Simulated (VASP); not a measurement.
# Pb (Pm-3n) in VASP: single point with r2SCAN

Aim: the single point of Pb with r2SCAN.

Program: VASP 6.6.1. These are calculated values, not measurements. Logs are shortened: lines on timing, memory, paths and dates and some standing lists are left out, and cuts for length are marked.

## Step 1: The cell of the first run

It takes space group Pm-3n (No. 223, cubic). Conventional cell: a = 6.354 Å, b = 6.354 Å, c = 6.354 Å, α = 90.00°, β = 90.00°, γ = 90.00°. Within 4.7 Å of Pb (site symmetry m-3) lie 12 Pb at 3.55 Å. Pb (site symmetry -4m2) has 14 Pb at 3.18 to 3.89 Å within 4.2 Å.

## Step 2: Single point, r2SCAN

POSCAR reads:

```
Pb
1.0
    6.3541438785      0.0000000000      0.0000000000
    0.0000000000      6.3541438785      0.0000000000
    0.0000000000      0.0000000000      6.3541438785
Pb
8
Direct
    0.0000000000      0.0000000000      0.0000000000
    0.5000000000      0.5000000000      0.5000000000
    0.2500000000      1.0000000000      0.5000000000
    0.7500000000      0.0000000000      0.5000000000
    0.5000000000      0.2500000000      0.0000000000
    0.5000000000      0.7500000000      0.0000000000
    1.0000000000      0.5000000000      0.2500000000
    1.0000000000      0.5000000000      0.7500000000
```

INCAR.step1 reads:

```
  PREC = Accurate
  ENCUT = 520
  ISMEAR = -1
  SIGMA = 0.1
  LREAL = False
  LASPH = True
  NELM = 100
  NBANDS = 66
  GGA = PE
  ALGO = Normal
  EDIFF = 1E-4
  LWAVE = True
  LCHARG = False
```

INCAR.step2 reads:

```
  PREC = Accurate
  ENCUT = 520
  EDIFF = 1E-7
  ISMEAR = -1
  SIGMA = 0.1
  LREAL = False
  LASPH = True
  NELM = 100
  ALGO = Normal
  ISIF = 2
  LWAVE = False
  LCHARG = False
  METAGGA = R2SCAN
  LMIXTAU = True
  NBANDS = 66
  ISTART = 1
```

KPOINTS reads:

```
Automatic mesh
0
Gamma
  6 6 6
```

Potentials or basis: VASP PAW PBE potentials, release 64 (Pb_d).

On the command line:

```bash
$ cat potpaw_PBE.64/Pb_d/POTCAR > POTCAR
$ cp INCAR.step1 INCAR
$ mpirun -np 1 vasp_std > vasp.out
$ cp INCAR.step2 INCAR
$ mpirun -np 1 vasp_std > vasp.out
```

OUTCAR:

```text
PREC = Accurate
   ENCUT = 520
   EDIFF = 1E-7
   ISMEAR = -1
   LREAL = False
   LASPH = True
   NELM = 100
   ISIF = 2
   METAGGA = R2SCAN
   ISTART = 1

 ion  position               nearest neighbor table
   1  0.000  0.000  0.000-   3 3.55   4 3.55   5 3.55   6 3.55   7 3.55   8 3.55   3 3.55   4 3.55
                             7 3.55   8 3.55   5 3.55   6 3.55
   2  0.500  0.500  0.500-   3 3.55   4 3.55   5 3.55   6 3.55   7 3.55   8 3.55   5 3.55   6 3.55
                             3 3.55   4 3.55   7 3.55   8 3.55
   3  0.250  0.000  0.500-   4 3.18   4 3.18   1 3.55   1 3.55   2 3.55   2 3.55   8 3.89   5 3.89
                             5 3.89   6 3.89   6 3.89   7 3.89   8 3.89   7 3.89
   4  0.750  0.000  0.500-   3 3.18   3 3.18   1 3.55   1 3.55   2 3.55   2 3.55   8 3.89   5 3.89
                             5 3.89   6 3.89   6 3.89   7 3.89   8 3.89   7 3.89
   5  0.500  0.250  0.000-   6 3.18   6 3.18   1 3.55   2 3.55   2 3.55   1 3.55   8 3.89   4 3.89
                             3 3.89   4 3.89   3 3.89   7 3.89   7 3.89   8 3.89
   6  0.500  0.750  0.000-   5 3.18   5 3.18   1 3.55   2 3.55   2 3.55   1 3.55   8 3.89   4 3.89
                             3 3.89   4 3.89   3 3.89   7 3.89   7 3.89   8 3.89
   7  0.000  0.500  0.250-   8 3.18   8 3.18   1 3.55   2 3.55   1 3.55   2 3.55   3 3.89   4 3.89
                             5 3.89   3 3.89   4 3.89   6 3.89   5 3.89   6 3.89
   8  0.000  0.500  0.750-   7 3.18   7 3.18   1 3.55   2 3.55   1 3.55   2 3.55   3 3.89   4 3.89
                             5 3.89   3 3.89   4 3.89   6 3.89   5 3.89   6 3.89

  LATTYP: Found a simple cubic cell.
 ALAT       =     6.3541438785

  Lattice vectors:

 A1 = (   6.3541438785,   0.0000000000,   0.0000000000)
 A2 = (   0.0000000000,   6.3541438785,   0.0000000000)
 A3 = (   0.0000000000,   0.0000000000,   6.3541438785)

Analysis of symmetry for initial positions (statically):
=====================================================================
 Subroutine PRICEL returns:
 Original cell was already a primitive cell.

 Routine SETGRP: Setting up the symmetry group for a
 simple cubic supercell.

 Subroutine GETGRP returns: Found 48 space group operations
 (whereof 24 operations were pure point group operations)
 out of a pool of 48 trial point group operations.

The static configuration has the point symmetry T_h .
 The point group associated with its full space group is O_h .

Analysis of symmetry for dynamics (positions and initial velocities):
=====================================================================
 Subroutine PRICEL returns:
 Original cell was already a primitive cell.

 Routine SETGRP: Setting up the symmetry group for a
 simple cubic supercell.

 Subroutine GETGRP returns: Found 48 space group operations
 (whereof 24 operations were pure point group operations)
 out of a pool of 48 trial point group operations.

The dynamic configuration has the point symmetry T_h .
 The point group associated with its full space group is O_h .

 Subroutine INISYM returns: Found 48 space group operations
 (whereof 24 operations are pure point group operations),
 and found     1 'primitive' translations

----------------------------------------------------------------------------------------

                                     Primitive cell

  volume of cell :     256.5495

  direct lattice vectors                    reciprocal lattice vectors
     6.354143879  0.000000000  0.000000000     0.157377614  0.000000000  0.000000000
     0.000000000  6.354143879  0.000000000     0.000000000  0.157377614  0.000000000
     0.000000000  0.000000000  6.354143879     0.000000000  0.000000000  0.157377614

  length of vectors
     6.354143879  6.354143879  6.354143879     0.157377614  0.157377614  0.157377614

  position of ions in fractional coordinates (direct lattice)
     0.000000000  0.000000000  0.000000000
     0.500000000  0.500000000  0.500000000
     0.250000000  0.000000000  0.500000000
     0.750000000  0.000000000  0.500000000
     0.500000000  0.250000000  0.000000000
     0.500000000  0.750000000  0.000000000
     0.000000000  0.500000000  0.250000000
     0.000000000  0.500000000  0.750000000

  ion indices of the primitive-cell ions
   primitive index   ion index
                 1           1
                 2           2
                 3           3
                 4           4
                 5           5
                 6           6
                 7           7
                 8           8

----------------------------------------------------------------------------------------

 KPOINTS: Automatic mesh

Automatic generation of k-mesh.
 Grid dimensions read from file:
 generate k-points for:    6    6    6

 Generating k-lattice:

  Cartesian coordinates                     Fractional coordinates (reciprocal lattice)
     0.026229602  0.000000000  0.000000000     0.166666667  0.000000000  0.000000000
     0.000000000  0.026229602  0.000000000     0.000000000  0.166666667  0.000000000
     0.000000000  0.000000000  0.026229602     0.000000000  0.000000000  0.166666667

  Length of vectors
     0.026229602  0.026229602  0.026229602

  Shift w.r.t. Gamma in fractional coordinates (k-lattice)
     0.000000000  0.000000000  0.000000000

 Subroutine IBZKPT returns following result:
 ===========================================

 Found     20 irreducible k-points:

 Following reciprocal coordinates:
            Coordinates               Weight
  0.000000  0.000000  0.000000      1.000000
  0.166667  0.000000  0.000000      6.000000
  0.333333  0.000000  0.000000      6.000000
  0.500000  0.000000  0.000000      3.000000
  0.166667  0.166667  0.000000     12.000000
  0.333333  0.166667  0.000000     24.000000
[... 12 lines left out ...]
  0.500000  0.500000  0.333333      6.000000
  0.500000  0.500000  0.500000      1.000000
   k-points           NKPTS =     20   k-points in BZ     NKDIM =     20   number of bands    NBANDS=     66
   number of dos      NEDOS =    301   number of ions     NIONS =      8
   total plane-waves  NPLWV = 110592
   dimension x,y,z NGX =    48 NGY =   48 NGZ =   48
   dimension x,y,z NGXF=    96 NGYF=   96 NGZF=   96
   ions per type =               8
   NGX,Y,Z   is equivalent  to a cutoff of  12.56, 12.56, 12.56 a.u.
   NGXF,Y,Z  is equivalent  to a cutoff of  25.12, 25.12, 25.12 a.u.
 SYSTEM =  unknown system
   PREC   = accura    normal or accurate (medium, high low for compatibility)
   ISTART =      1    job   : 0-new  1-cont  2-samecut
   ICHARG =      0    charge: 1-file 2-atom 10-const
   ISPIN  =      1    spin polarized calculation?
   LNONCOLLINEAR =      F non collinear calculations
   LSORBIT =      F    spin-orbit coupling
   LASPH  =      T    aspherical Exc in radial PAW
   ENCUT  =  520.0 eV  38.22 Ry    6.18 a.u.  11.81 11.81 11.81*2*pi/ulx,y,z
   NELM   =    100;   NELMIN=  2; NELMDL=  0     # of ELM steps
   EDIFF  = 0.1E-06   stopping-criterion for ELM
   LREAL  =      F    real-space projection
   EDIFFG = 0.1E-05   stopping-criterion for IOM
   NSW    =      0    number of steps for IOM
   IBRION =     -1    ionic relax: 0-MD 1-quasi-New 2-CG
   NFREE  =      0    steps in history (QN), initial steepest desc. (CG)
   ISIF   =      2    stress and relaxation
   ISYM   =      2    0-nonsym 1-usesym 2-fastsym
   POTIM  = 0.5000    time-step for ionic-motion
   TEBEG  =    0.0;   TEEND  =   0.0 temperature during run
   PSTRESS=    0.0 pullay stress
   NELECT =     112.0000    total number of electrons
   NUPDOWN=      -1.0000    fix difference up-down
   EMIN   =  10.00;   EMAX   =-10.00  energy-range for DOS
   EFERMI =   0.00;   METHOD = LEGACY
   ISMEAR =    -1;   SIGMA  =   0.10  broadening in eV -4-tet -1-fermi 0-gaus
   EFERMI_NEDOS =   21; number of points for ismear=-14 and -15
   IALGO  =     38    algorithm
   IMIX   =      4    mixing-type and parameters
     AMIX     =   0.40;   BMIX     =  1.00
     AMIX_MAG =   1.60;   BMIX_MAG =  1.00
  volume/ion in A,a.u.               =      32.07       216.41
  Fermi-wavevector in a.u.,A,eV,Ry     =   1.241911  2.346871 20.984848  1.542343
  Thomas-Fermi vector in A             =   2.376288
   LORBIT       =      0    0 simple, 1 ext, 2 COOP (PROOUT), +10 PAW based schemes
   METAGGA = R2SCAN    functional components
   LHFCALC =     F    Hartree Fock is set to
   AEXX    =    0.0000 exact exchange contribution
   IVDW    =     0    specifies the selected vdW correction
   LEPSILON=     F    determine dielectric tensor
   LRPA    =     F    only Hartree local field effects (RPA)
 non-spin polarized calculation
  energy-cutoff  :      520.00
  volume of cell :      256.55
 maximum number of plane-waves:      6968
 NGX is ok and might be reduce to    48

 number of electron     112.0000011 magnetization

 Free energy of the ion-electron system (eV)
  ---------------------------------------------------
  ext. energy  EPLUGINS =         0.00000000
  ---------------------------------------------------
  free energy    TOTEN  =      -449.76943402 eV

  energy without entropy =     -449.61030438  energy(sigma->0) =     -449.68986920

 E-fermi :   6.6489     XC(G=0): -10.6072

 val. band max:        6.6458230672   @ k =   0.3333   0.3333   0.0000
 cond. band min:       6.6519172330   @ k =   0.5000   0.3333   0.1667
 fundamental gap:      0.0060941658
 Fermi energy:         6.6489468597

 k-point     1 :       0.0000    0.0000    0.0000
  band No.  band energies     occupation
      1     -11.3571      2.00000
      2     -11.3498      2.00000
      3     -11.3498      2.00000
      4     -11.1656      2.00000
      5     -11.1656      2.00000
      6     -11.1656      2.00000
[... 58 lines left out ...]
     65       9.7529      0.00000
     66       9.7529      0.00000

 k-point     2 :       0.1667    0.0000    0.0000
  band No.  band energies     occupation
      1     -11.3542      2.00000
      2     -11.3496      2.00000
      3     -11.3112      2.00000
      4     -11.1747      2.00000
      5     -11.1575      2.00000
      6     -11.1575      2.00000
[... 58 lines left out ...]
     65      10.3222      0.00000
     66      10.6798      0.00000

 k-point     3 :       0.3333    0.0000    0.0000
  band No.  band energies     occupation
      1     -11.3521      2.00000
      2     -11.3496      2.00000
      3     -11.2033      2.00000
      4     -11.1838      2.00000
      5     -11.1430      2.00000
      6     -11.1430      2.00000
[... 1162 lines left out ...]
     65       9.0732      0.00000
     66       9.0732      0.00000

 k-point    20 :       0.5000    0.5000    0.5000
  band No.  band energies     occupation
      1     -11.1035      2.00000
      2     -11.1035      2.00000
      3     -11.1035      2.00000
      4     -11.1035      2.00000
      5     -11.1014      2.00000
      6     -11.1014      2.00000
[... 58 lines left out ...]
     65       8.6333      0.00000
     66       8.6333      0.00000

------------------------ aborting loop because EDIFF is reached ----------------------------------------

  FORCE on cell =-STRESS in cart. coord.  units (eV):
  Direction    XX          YY          ZZ          XY          YZ          ZX
  --------------------------------------------------------------------------------------
  -------------------------------------------------------------------------------------
  Total       -0.2636966     -0.2636966     -0.2636966      0.0000000      0.0000000      0.0000000
  in kB       -1.6468116     -1.6468116     -1.6468116      0.0000000      0.0000000      0.0000000
  external PRESSURE =      -1.6468116 kB  Pullay stress =       0.0000000 kB

 VOLUME and BASIS-vectors are now :
 -----------------------------------------------------------------------------
  energy-cutoff  :      520.00
  volume of cell :      256.55
      direct lattice vectors                 reciprocal lattice vectors
     6.354143879  0.000000000  0.000000000     0.157377614  0.000000000  0.000000000
     0.000000000  6.354143879  0.000000000     0.000000000  0.157377614  0.000000000
     0.000000000  0.000000000  6.354143879     0.000000000  0.000000000  0.157377614

 POSITION                                       TOTAL-FORCE (eV/Angst)
 -----------------------------------------------------------------------------------
      0.00000      0.00000      0.00000        -0.000000      0.000000     -0.000000
      3.17707      3.17707      3.17707        -0.000000      0.000000     -0.000000
      1.58854      0.00000      3.17707        -0.000000     -0.000000     -0.000000
      4.76561      0.00000      3.17707         0.000000      0.000000      0.000000
      3.17707      1.58854      0.00000        -0.000000      0.000000     -0.000000
      3.17707      4.76561      0.00000         0.000000      0.000000      0.000000
      0.00000      3.17707      1.58854        -0.000000     -0.000000     -0.000000
      0.00000      3.17707      4.76561         0.000000     -0.000000      0.000000
 -----------------------------------------------------------------------------------
    total drift:                                0.000000     -0.000000      0.000000

  FREE ENERGIE OF THE ION-ELECTRON SYSTEM (eV)
  ---------------------------------------------------
  free  energy   TOTEN  =      -449.7694340205 eV

  energy  without entropy=     -449.6103043800  energy(sigma->0) =     -449.68986920
```

It took 14 min on 1 thread of Intel Xeon 8259CL, shared host; peak memory 0.5 GiB.

Results:

```
Free energy            : -449.7694 eV
Pressure               : -0.2 GPa
Band gap on the k mesh : zero (bands 56 and 57 overlap by 1.29 eV)
```

Levels at points of the mesh, in eV from the Fermi level:
| k point | band 53 | band 54 | band 55 | band 56 | band 57 | band 58 | band 59 | band 60 |
| --- | --- | --- | --- | --- | --- | --- | --- | --- |
| (0.00, 0.00, 0.00) | -2.80 | -1.17 | -1.17 | -1.17 | -0.61 | 0.06 | 0.06 | 0.06 |
| (0.50, 0.00, 0.00) | -1.77 | -1.77 | -0.45 | -0.45 | 0.49 | 0.49 | 0.97 | 0.97 |
| (0.50, 0.50, 0.00) | -0.82 | -0.44 | -0.06 | -0.06 | 0.46 | 0.46 | 1.27 | 1.59 |
| (0.50, 0.50, 0.50) | -0.62 | -0.62 | -0.22 | -0.22 | 1.95 | 1.95 | 1.95 | 1.95 |

Caveat: the PAW data sets were made with another functional, which shifts forces and pressure a little; spin-orbit coupling is left out, which moves the levels of the heavy elements.
